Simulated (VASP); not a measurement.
# Ag (Fm-3m) in VASP: a series of runs

Runs on Ag. Level: PBEsol. Tasks: single point.

All numbers are computed with VASP 6.6.1; they aren't measurements. Logs are shortened: lines on timing, memory, paths and dates and some standing lists are left out, and cuts for length are marked.

## 1. The cell of the first run

It takes space group Fm-3m (No. 225, cubic). The conventional cell has a = 3.938 Å, b = 3.938 Å, c = 3.938 Å, α = 90.00°, β = 90.00°, γ = 90.00°. Within 3.7 Å of Ag (site symmetry m-3m) lie 12 Ag at 2.78 Å.

## 2. Single point, PBEsol

The input, INCAR:

```
SYSTEM = Ag
ALGO = Normal
EDIFF = 1E-6
ENCUT = 500
GGA = PS
GGA_COMPAT = .FALSE.
ISIF = 2
ISMEAR = -1
LASPH = .TRUE.
LCHARG = .TRUE.
LELF = .TRUE.
LREAL = .FALSE.
LVHAR = .TRUE.
LWAVE = .FALSE.
NBANDS = 12
NELM = 120
PREC = Accurate
SIGMA = 0.05
```

The input, KPOINTS:

```
k-points
0
G
  17 17 17
  0 0 0
```

The input, POSCAR:

```
Ag
1.0
    0.0000000000      1.9689975628      1.9689975628
    1.9689975628      0.0000000000      1.9689975628
    1.9689975628      1.9689975628      0.0000000000
Ag
1
Direct
    0.0000000000      0.0000000000      0.0000000000
```

Potentials or basis: VASP PAW PBE potentials, release 64 (Ag).

Launch:

```sh
> cat potpaw_PBE.64/Ag/POTCAR > POTCAR
> mpirun -np 1 vasp_std > vasp.out
```

OUTCAR:

```text
SYSTEM = Ag
   EDIFF = 1E-6
   ENCUT = 500
   GGA = PS
   ISIF = 2
   ISMEAR = -1
   LASPH = .TRUE.
   LREAL = .FALSE.
   NELM = 120
   PREC = Accurate

 ion  position               nearest neighbor table
   1  0.000  0.000  0.000-

  LATTYP: Found a face centered cubic cell.
 ALAT       =     3.9379951256

  Lattice vectors:

 A1 = (   0.0000000000,   1.9689975628,   1.9689975628)
 A2 = (   1.9689975628,   0.0000000000,   1.9689975628)
 A3 = (   1.9689975628,   1.9689975628,   0.0000000000)

Analysis of symmetry for initial positions (statically):
=====================================================================
 Subroutine PRICEL returns:
 Original cell was already a primitive cell.

 Routine SETGRP: Setting up the symmetry group for a
 face centered cubic supercell.

 Subroutine GETGRP returns: Found 48 space group operations
 (whereof 48 operations were pure point group operations)
 out of a pool of 48 trial point group operations.

The static configuration has the point symmetry O_h .

Analysis of symmetry for dynamics (positions and initial velocities):
=====================================================================
 Subroutine PRICEL returns:
 Original cell was already a primitive cell.

 Routine SETGRP: Setting up the symmetry group for a
 face centered cubic supercell.

 Subroutine GETGRP returns: Found 48 space group operations
 (whereof 48 operations were pure point group operations)
 out of a pool of 48 trial point group operations.

The dynamic configuration has the point symmetry O_h .

 Subroutine INISYM returns: Found 48 space group operations
 (whereof 48 operations are pure point group operations),
 and found     1 'primitive' translations

----------------------------------------------------------------------------------------

                                     Primitive cell

  volume of cell :      15.2674

  direct lattice vectors                    reciprocal lattice vectors
     0.000000000  1.968997563  1.968997563    -0.253936322  0.253936322  0.253936322
     1.968997563  0.000000000  1.968997563     0.253936322 -0.253936322  0.253936322
     1.968997563  1.968997563  0.000000000     0.253936322  0.253936322 -0.253936322

  length of vectors
     2.784583058  2.784583058  2.784583058     0.439830612  0.439830612  0.439830612

  position of ions in fractional coordinates (direct lattice)
     0.000000000  0.000000000  0.000000000

  ion indices of the primitive-cell ions
   primitive index   ion index
                 1           1

----------------------------------------------------------------------------------------

 KPOINTS: k-points

Automatic generation of k-mesh.
 Grid dimensions read from file:
 generate k-points for:   17   17   17

 Generating k-lattice:

  Cartesian coordinates                     Fractional coordinates (reciprocal lattice)
    -0.014937431  0.014937431  0.014937431     0.058823529  0.000000000  0.000000000
     0.014937431 -0.014937431  0.014937431     0.000000000  0.058823529  0.000000000
     0.014937431  0.014937431 -0.014937431     0.000000000  0.000000000  0.058823529

  Length of vectors
     0.025872389  0.025872389  0.025872389

  Shift w.r.t. Gamma in fractional coordinates (k-lattice)
     0.000000000  0.000000000  0.000000000

 Subroutine IBZKPT returns following result:
 ===========================================

 Found    165 irreducible k-points:

 Following reciprocal coordinates:
            Coordinates               Weight
  0.000000  0.000000  0.000000      1.000000
  0.058824  0.000000  0.000000      8.000000
  0.117647  0.000000  0.000000      8.000000
  0.176471  0.000000  0.000000      8.000000
  0.235294  0.000000  0.000000      8.000000
  0.294118  0.000000  0.000000      8.000000
[... 16 lines left out ...]
 -0.176471  0.058824  0.000000     24.000000
 -0.117647  0.058824  0.000000     24.000000
 [... further k-points ...]
   k-points           NKPTS =    165   k-points in BZ     NKDIM =    165   number of bands    NBANDS=     12
   number of dos      NEDOS =    301   number of ions     NIONS =      1
   total plane-waves  NPLWV =   8000
   dimension x,y,z NGX =    20 NGY =   20 NGZ =   20
   dimension x,y,z NGXF=    40 NGYF=   40 NGZF=   40
   ions per type =               1
   NGX,Y,Z   is equivalent  to a cutoff of  11.94, 11.94, 11.94 a.u.
   NGXF,Y,Z  is equivalent  to a cutoff of  23.88, 23.88, 23.88 a.u.
 SYSTEM =  Ag
   PREC   = accura    normal or accurate (medium, high low for compatibility)
   ISTART =      0    job   : 0-new  1-cont  2-samecut
   ICHARG =      2    charge: 1-file 2-atom 10-const
   ISPIN  =      1    spin polarized calculation?
   LNONCOLLINEAR =      F non collinear calculations
   LSORBIT =      F    spin-orbit coupling
   LASPH  =      T    aspherical Exc in radial PAW
   ENCUT  =  500.0 eV  36.75 Ry    6.06 a.u.   5.08  5.08  5.08*2*pi/ulx,y,z
   NELM   =    120;   NELMIN=  2; NELMDL= -5     # of ELM steps
   EDIFF  = 0.1E-05   stopping-criterion for ELM
   LREAL  =      F    real-space projection
   EDIFFG = 0.1E-04   stopping-criterion for IOM
   NSW    =      0    number of steps for IOM
   IBRION =     -1    ionic relax: 0-MD 1-quasi-New 2-CG
   NFREE  =      0    steps in history (QN), initial steepest desc. (CG)
   ISIF   =      2    stress and relaxation
   ISYM   =      2    0-nonsym 1-usesym 2-fastsym
   POTIM  = 0.5000    time-step for ionic-motion
   TEBEG  =    0.0;   TEEND  =   0.0 temperature during run
   PSTRESS=    0.0 pullay stress
   NELECT =      11.0000    total number of electrons
   NUPDOWN=      -1.0000    fix difference up-down
   EMIN   =  10.00;   EMAX   =-10.00  energy-range for DOS
   EFERMI =   0.00;   METHOD = LEGACY
   ISMEAR =    -1;   SIGMA  =   0.05  broadening in eV -4-tet -1-fermi 0-gaus
   EFERMI_NEDOS =   21; number of points for ismear=-14 and -15
   IALGO  =     38    algorithm
   IMIX   =      4    mixing-type and parameters
     AMIX     =   0.40;   BMIX     =  1.00
     AMIX_MAG =   1.60;   BMIX_MAG =  1.00
  volume/ion in A,a.u.               =      15.27       103.03
  Fermi-wavevector in a.u.,A,eV,Ry     =   1.467632  2.773423 29.306189  2.153944
  Thomas-Fermi vector in A             =   2.583227
   LORBIT       =      0    0 simple, 1 ext, 2 COOP (PROOUT), +10 PAW based schemes
   GGA     = PS    functional components
   LHFCALC =     F    Hartree Fock is set to
   AEXX    =    0.0000 exact exchange contribution
   IVDW    =     0    specifies the selected vdW correction
   LEPSILON=     F    determine dielectric tensor
   LRPA    =     F    only Hartree local field effects (RPA)
 non-spin polarized calculation
  energy-cutoff  :      500.00
  volume of cell :       15.27
 maximum number of plane-waves:       394
   NGX = 11   NGY = 11   NGZ = 11

 number of electron      10.9999993 magnetization

 Free energy of the ion-electron system (eV)
  ---------------------------------------------------
  ext. energy  EPLUGINS =         0.00000000
  ---------------------------------------------------
  free energy    TOTEN  =        -3.25765133 eV

  energy without entropy =       -3.25495104  energy(sigma->0) =       -3.25630119

 E-fermi :   9.9864     XC(G=0): -13.0852

 val. band max:        9.9182171147   @ k =  -0.4706   0.1176   0.0588
 cond. band min:      10.0102899470   @ k =  -0.3529   0.1765   0.0000
 fundamental gap:      0.0920728323
 Fermi energy:         9.9863921654

 k-point     1 :       0.0000    0.0000    0.0000
  band No.  band energies     occupation
      1       1.1787      2.00000
      2       4.6496      2.00000
      3       4.6496      2.00000
      4       4.6496      2.00000
      5       5.9202      2.00000
      6       5.9202      2.00000
      7      26.0438      0.00000
      8      30.2745      0.00000
      9      30.2745      0.00000
     10      30.2745      0.00000
     11      35.3994      0.00000
     12      37.3476      0.00000

 k-point     2 :       0.0588    0.0000    0.0000
  band No.  band energies     occupation
      1       1.2975      2.00000
      2       4.6172      2.00000
      3       4.6858      2.00000
      4       4.6858      2.00000
      5       5.9052      2.00000
      6       5.9052      2.00000
      7      26.1131      0.00000
      8      29.3518      0.00000
      9      30.3635      0.00000
     10      30.3635      0.00000
     11      35.7655      0.00000
     12      37.1351      0.00000

 k-point     3 :       0.1176    0.0000    0.0000
  band No.  band energies     occupation
      1       1.6385      2.00000
      2       4.5425      2.00000
      3       4.7782      2.00000
      4       4.7782      2.00000
      5       5.8768      2.00000
      6       5.8768      2.00000
      7      26.0584      0.00000
      8      27.7156      0.00000
      9      30.5991      0.00000
     10      30.5991      0.00000
     11      34.8484      0.00000
     12      36.4666      0.00000

 k-point     4 :       0.1765    0.0000    0.0000
  band No.  band energies     occupation
      1       2.1376      2.00000
      2       4.5077      2.00000
      3       4.8733      2.00000
      4       4.8733      2.00000
      5       5.8894      2.00000
      6       5.8894      2.00000
      7      24.6429      0.00000
      8      27.1101      0.00000
      9      30.8755      0.00000
     10      30.8755      0.00000
     11      33.9346      0.00000
     12      35.4564      0.00000

 k-point     5 :       0.2353    0.0000    0.0000
  band No.  band energies     occupation
      1       2.6173      2.00000
      2       4.7101      2.00000
      3       4.8984      2.00000
      4       4.8984      2.00000
      5       6.0117      2.00000
      6       6.0117      2.00000
      7      22.4176      0.00000
      8      26.9056      0.00000
      9      30.9673      0.00000
     10      30.9673      0.00000
     11      33.8014      0.00000
     12      34.5092      0.00000
[... 228 lines left out ...]
      1       2.9367      2.00000
      2       4.7806      2.00000
      3       4.8590      2.00000
      4       5.4520      2.00000
      5       6.1591      2.00000
      6       6.8179      2.00000
      7      19.3869      0.00000
      8      26.0951      0.00000
      9      28.8604      0.00000
     10      31.5423      0.00000
     11      33.4073      0.00000
     12      33.7399      0.00000

 k-point    22 :      -0.2353    0.0588    0.0000
  band No.  band energies     occupation
      1       2.8207      2.00000
      2       4.6752      2.00000
      3       4.9398      2.00000
      4       4.9549      2.00000
      5       5.8889      2.00000
      6       6.3832      2.00000
      7      21.7164      0.00000
      8      26.5009      0.00000
      9      29.4836      0.00000
     10      32.6337      0.00000
     11      32.6615      0.00000
     12      33.6504      0.00000

 k-point    23 :      -0.1765    0.0588    0.0000
  band No.  band energies     occupation
      1       2.4103      2.00000
      2       4.4367      2.00000
      3       4.9398      2.00000
      4       4.9402      2.00000
      5       5.7428      2.00000
      6       6.1162      2.00000
      7      24.0108      0.00000
      8      26.7675      0.00000
      9      29.7845      0.00000
     10      32.2002      0.00000
     11      32.6903      0.00000
     12      35.1149      0.00000

 k-point    24 :      -0.1176    0.0588    0.0000
  band No.  band energies     occupation
      1       1.8919      2.00000
      2       4.4582      2.00000
      3       4.8424      2.00000
      4       4.8736      2.00000
      5       5.7522      2.00000
      6       5.9862      2.00000
      7      25.8709      0.00000
      8      27.0937      0.00000
      9      29.7207      0.00000
     10      31.5060      0.00000
     11      33.7444      0.00000
     12      36.6316      0.00000

 [... further k-points ...]

------------------------ aborting loop because EDIFF is reached ----------------------------------------

  FORCE on cell =-STRESS in cart. coord.  units (eV):
  Direction    XX          YY          ZZ          XY          YZ          ZX
  --------------------------------------------------------------------------------------
  -------------------------------------------------------------------------------------
  Total        1.2113421      1.2113421      1.2113421      0.0000000      0.0000000     -0.0000000
  in kB      127.1194074    127.1194074    127.1194074      0.0000000      0.0000000     -0.0000000
  external PRESSURE =     127.1194074 kB  Pullay stress =       0.0000000 kB

 VOLUME and BASIS-vectors are now :
 -----------------------------------------------------------------------------
  energy-cutoff  :      500.00
  volume of cell :       15.27
      direct lattice vectors                 reciprocal lattice vectors
     0.000000000  1.968997563  1.968997563    -0.253936322  0.253936322  0.253936322
     1.968997563  0.000000000  1.968997563     0.253936322 -0.253936322  0.253936322
     1.968997563  1.968997563  0.000000000     0.253936322  0.253936322 -0.253936322

 POSITION                                       TOTAL-FORCE (eV/Angst)
 -----------------------------------------------------------------------------------
      0.00000      0.00000      0.00000         0.000000      0.000000      0.000000
 -----------------------------------------------------------------------------------
    total drift:                               -0.000000      0.000000      0.000000

  FREE ENERGIE OF THE ION-ELECTRON SYSTEM (eV)
  ---------------------------------------------------
  free  energy   TOTEN  =        -3.2576513327 eV

  energy  without entropy=       -3.2549510426  energy(sigma->0) =       -3.25630119
```

Run time: 21 s. Hardware: 1 thread of Intel Xeon (Emerald Rapids), shared host; peak memory 0.14 GiB.

Results:

- Free energy: -3.2577 eV
- Pressure: 12.7 GPa
- Band gap on the k mesh: zero (an odd number of electrons rules out a gap without spin polarisation)

Caveat: the cell stands under pressure; the PAW data sets were made with another functional, which shifts forces and pressure a little.

## 3. Single point, PBEsol (15.23 Å³/atom)

This run uses another cell than the first one, of 15.23 Å³/atom.

The input, INCAR:

```
ALGO     = Normal         # electronic algorithm
EDIFF    = 1E-6           # SCF threshold, eV
ENCUT    = 500            # plane-wave cutoff, eV
GGA      = PS             # functional
GGA_COMPAT= F            
ISIF     = 2              # what is computed and relaxed
ISMEAR   = -1             # smearing method
LASPH    = T              # aspherical terms in the spheres
LCHARG   = F              # write CHGCAR
LREAL    = F              # projectors in reciprocal space
LWAVE    = F              # write WAVECAR
NBANDS   = 12             # bands
NELM     = 120            # most SCF steps
PREC     = Accurate       # precision mode
SIGMA    = 0.05           # smearing width, eV
```

The input, KPOINTS:

```
k-points
0
Gamma
  17 17 17
```

The input, POSCAR:

```
Ag
1.0
    0.0000000000      1.9674692580      1.9674692580
    1.9674692580      0.0000000000      1.9674692580
    1.9674692580      1.9674692580      0.0000000000
Ag
1
Direct
    0.0000000000      0.0000000000      0.0000000000
```

Potentials or basis: VASP PAW PBE potentials, release 64 (Ag).

Launch:

```sh
> cat potpaw_PBE.64/Ag/POTCAR > POTCAR
> mpirun -np 1 vasp_std > vasp.out
```

Wall time 15 s (1 thread of Intel Xeon 8481C, shared host); peak memory 0.14 GiB.

Results (log left out):

```yaml
Free_energy: -3.2548 eV
Pressure: 13.1 GPa
Band_gap_on_the_k_mesh: zero (an odd number of electrons rules out a gap without spin polarisation)
```

Levels at points of the mesh, in eV from the Fermi level:
| k point | band 2 | band 3 | band 4 | band 5 | band 6 | band 7 | band 8 | band 9 | band 10 | band 11 |
| --- | --- | --- | --- | --- | --- | --- | --- | --- | --- | --- |
| (0.00, 0.00, 0.00) | -5.35 | -5.35 | -5.35 | -4.07 | -4.07 | 16.06 | 20.30 | 20.30 | 20.30 | 25.44 |

Caveat: the cell stands under pressure; the PAW data sets were made with another functional, which shifts forces and pressure a little.

[end of part 1 of 2]

The gap in the log of VASP goes by the Fermi energy; the results here count the filled bands.